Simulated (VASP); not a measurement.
A run of VASP 6.6.1 is set up as follows.

File INCAR:

```
SYSTEM = PbS2
PREC = Accurate
ENCUT = 520
EDIFF = 1E-7
ISMEAR = -1
SIGMA = 0.1
LREAL = .FALSE.
LASPH = .TRUE.
NELM = 60
ALGO = Normal
ISIF = 2
LWAVE = .FALSE.
LCHARG = .FALSE.
NBANDS = 35
```

File KPOINTS:

```
Automatic mesh
0
G
  6 6 6
  0 0 0
```

Contents of POSCAR:

```
PbS2
1.0
   -2.9906787105      2.9906787105      3.6730773563
    2.9906787105     -2.9906787105      3.6730773563
    2.9906787105      2.9906787105     -3.6730773563
Pb S
2 4
Direct
    0.7500000000      0.7500000000      0.0000000000
    0.2500000000      0.2500000000      0.0000000000
    0.1190319700      0.6190319700      0.7380639500
    0.8809680200      0.3809680300      0.2619360500
    0.6190319700      0.8809680200      0.5000000000
    0.3809680300      0.1190319700      0.5000000000
```

Potentials or basis: VASP PAW LDA potentials, release 64 (Pb_d, S).

Launch:

```bash
$ cat potpaw_LDA.64/Pb_d/POTCAR potpaw_LDA.64/S/POTCAR > POTCAR
$ mpirun -np 1 vasp_std > vasp.out
```

**Question.** Predict the band gap on the k mesh.

**Answer.** Zero (bands 26 and 27 overlap by 0.13 eV).

**Question.** Estimate the pressure.

**Answer.** 1.9 GPa.

**Question.** Predict the largest force.

**Answer.** 0.697 eV/Å.

Forces in eV/Å, atoms in the order of the input:
```
Pb   0.000  0.000  0.000
Pb   0.000  0.000  0.000
S    0.493  0.493  0.000
S   -0.493 -0.493  0.000
S   -0.493  0.493  0.000
S    0.493 -0.493  0.000
```

Caveat: semilocal functionals underestimate gaps, and a narrow one can read as zero; spin-orbit coupling is left out, which moves the levels of the heavy elements.

Cost: the LDA single point behind this (6 atoms in its input) took 2 min of wall time on one MPI rank of Intel Xeon 8481C. The host was shared with other jobs, which can slow a run.
